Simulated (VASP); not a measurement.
Here is a VASP 6.6.1 calculation.

POSCAR

```
MgTe
1.0
    0.0000000000      3.2331115461      3.2331115461
    3.2331115461      0.0000000000      3.2331115461
    3.2331115461      3.2331115461      0.0000000000
Mg Te
1 1
Direct
    0.0000000000      0.0000000000      0.0000000000
    0.2500000000      0.2500000000      0.2500000000
```

Contents of INCAR.step1:

```
SYSTEM = MgTe
ALGO     = Normal         ! electronic algorithm
EDIFF    = 1E-8           ! SCF threshold, eV
ENCUT    = 500            ! plane-wave cutoff, eV
ISMEAR   = 0              ! smearing method
LASPH    = .TRUE.         ! aspherical terms in the spheres
LCHARG   = .FALSE.        ! write CHGCAR
LREAL    = .FALSE.        ! projectors in reciprocal space
LWAVE    = .TRUE.         ! write WAVECAR
NELM     = 100            ! most SCF steps
PREC     = Accurate       ! precision mode
SIGMA    = 0.01           ! smearing width, eV
```

The input INCAR.step2:

```
SYSTEM = MgTe
ALGO     = Exact          ! electronic algorithm
EDIFF    = 1E-8           ! SCF threshold, eV
ENCUT    = 500            ! plane-wave cutoff, eV
ISMEAR   = 0              ! smearing method
ISTART   = 1            
LASPH    = .TRUE.         ! aspherical terms in the spheres
LCHARG   = .FALSE.        ! write CHGCAR
LOPTICS  = .TRUE.         ! frequency-dependent dielectric function
LREAL    = .FALSE.        ! projectors in reciprocal space
LWAVE    = .TRUE.         ! write WAVECAR
NBANDS   = 181            ! bands
NELM     = 1              ! most SCF steps
PREC     = Accurate       ! precision mode
SIGMA    = 0.01           ! smearing width, eV
```

INCAR.step3

```
SYSTEM = MgTe
ALGO     = EVGW0          ! electronic algorithm
EDIFF    = 1E-8           ! SCF threshold, eV
ENCUT    = 500            ! plane-wave cutoff, eV
ENCUTGW  = 100.0          ! cutoff of the response function
ISMEAR   = 0              ! smearing method
ISTART   = 1            
LASPH    = .TRUE.         ! aspherical terms in the spheres
LCHARG   = .FALSE.        ! write CHGCAR
LREAL    = .FALSE.        ! projectors in reciprocal space
LWAVE    = .FALSE.        ! write WAVECAR
NBANDS   = 181            ! bands
NBANDSGW = 12           
NELMGW   = 1            
NOMEGA   = 48             ! frequency points
PREC     = Accurate       ! precision mode
PRECFOCK = Fast         
SIGMA    = 0.01           ! smearing width, eV
```

KPOINTS

```
k-points
0
G
  2 2 2
  0 0 0
```

Potentials or basis: VASP PAW LDA potentials, release 64 (Mg_GW, Te_GW).

Command:

```sh
$ cat potpaw_LDA.64/Mg_GW/POTCAR potpaw_LDA.64/Te_GW/POTCAR > POTCAR
$ cp INCAR.step1 INCAR
$ mpirun -np 1 vasp_std > vasp.out
$ cp INCAR.step2 INCAR
$ mpirun -np 1 vasp_std > vasp.out
$ cp INCAR.step3 INCAR
$ mpirun -np 1 vasp_std > vasp.out
```

Predict the quasiparticle gap.

3.27 eV.

Estimate the least direct quasiparticle gap.

3.27 eV.

Estimate the band gap on the k mesh, mean-field level.

2.05 eV, direct.

Caveat: the k points lie up to 0.84 Å⁻¹ apart; bands, screening cutoff and mesh are small and nothing is extrapolated, so the quasiparticle values aren't converged; spin-orbit coupling is left out, which moves the levels of the heavy elements. A k mesh can miss the band edges.

Run time: the VASP run behind this (2 atoms in its input) took 29 s of wall time on one MPI rank of Intel Xeon 6975P-C (Granite Rapids). The host was shared with other jobs, which can slow a run.
